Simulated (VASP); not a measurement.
A run of VASP 6.6.1 is set up as follows.

The input INCAR:

```
PREC = Accurate
ENCUT = 400
EDIFF = 1E-6
ISMEAR = 0
SIGMA = 0.05
LREAL = F
LASPH = T
NELM = 200
ALGO = Normal
ISIF = 2
LWAVE = F
LCHARG = F
ISPIN = 2
MAGMOM = 0 0 0 1
LORBIT = 11
LDIPOL = T
IDIPOL = 3
DIPOL = 0.5 0.5 0.313
GGA = PE
IVDW = 12
NBANDS = 26
GGA_COMPAT = F
NELMDL = -8
```

KPOINTS

```
Automatic mesh
0
Gamma
  9 9 1
```

File POSCAR:

```
SnHSeS
1.0
    3.6702597540      0.0000000000      0.0000000000
   -1.8351298770      3.1785381854      0.0000000000
    0.0000000000      0.0000000000     20.3330043968
Sn S Se H
1 1 1 1
Direct
    0.0000000000      0.0000000000      0.2826327887
    0.3333333333      0.6666666667      0.3606453947
    0.3333333333      0.6666666667      0.1967244939
    0.8888888889      0.1111111111      0.4127773856
```

Potentials or basis: VASP PAW PBE potentials, release 64 (Sn_d, S, Se, H).

The run is started by

```console
$ cat potpaw_PBE.64/Sn_d/POTCAR potpaw_PBE.64/S/POTCAR potpaw_PBE.64/Se/POTCAR potpaw_PBE.64/H/POTCAR > POTCAR
$ mpirun -np 1 vasp_std > vasp.out
```

Predict the largest force.

2.459 eV/Å.

What does it give for the dispersion energy per atom?

-0.211 eV.

Estimate the net moment.

0.00 μB per cell.

Forces on the atoms (eV/Å):
```
Sn  -0.091  0.052 -1.712
S    0.681 -0.393  2.330
Se  -0.113  0.065  0.067
H   -0.477  0.276 -0.685
```

The PBE+D3(BJ) single point behind this (4 atoms in its input) took 14 min (wall time) on one MPI rank of virtual AMD Turin. The host was shared, so the time is rough.
